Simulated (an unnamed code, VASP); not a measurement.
# Si2B2C: VASP beside the unnamed code

```
Si B C
1.0
     4.28531    0.00000    0.00000
     0.00000    4.28531    0.00000
     0.00000    0.00000    2.89715
Si B C
2 2 1
Direct
  0.50000 0.00000 0.50000
  0.00000 0.50000 0.50000
  0.00000 0.00000 0.00000
  0.50000 0.50000 0.50000
  0.00000 0.00000 0.50000
```

Alike in both runs: task relaxation of cell and atoms; functional PBE; k mesh 10 × 10 × 14; occupations gaussian, width 0.1 eV; no spin polarisation.

|  | VASP | unnamed code |
| --- | --- | --- |
| version | VASP 6.6.1 | unnamed code |
| potentials or method | VASP PAW PBE potentials, release 64 (Si, B, C) | scalar-relativistic, plane waves, PAW |
| plane-wave cutoff (eV) | 600 | 420 |
| valence electrons in the cell | 18 | 18 |

|  | VASP | unnamed code | unnamed code less VASP |
| --- | --- | --- | --- |
| gap on the k mesh at the Fermi level, each at its own relaxed structure (eV) | none | none | - |
| relaxed volume (Å³/atom) | 10.66 | 10.67 | +0.004 |
| relaxed length of the cell vector where the two differ most in proportion (Å) | 2.860 | 2.861 | +0.0008 |

A gap of «none» marks a metal or a gap that the smearing closes.

Cost of the runs:

- unnamed code: 45 s of wall time on 1 thread of an Arm Neoverse V1, started by `dft run input.yaml --threads 1 --pin off --max-ram 2560MiB --backend cpu --events-out ev --progress --plain --runs-dir out`.

Each run was timed once on a host shared with other jobs, which can slow it. The unnamed code's time covers its whole relaxation, of 5 steps. The unnamed code was a development build.
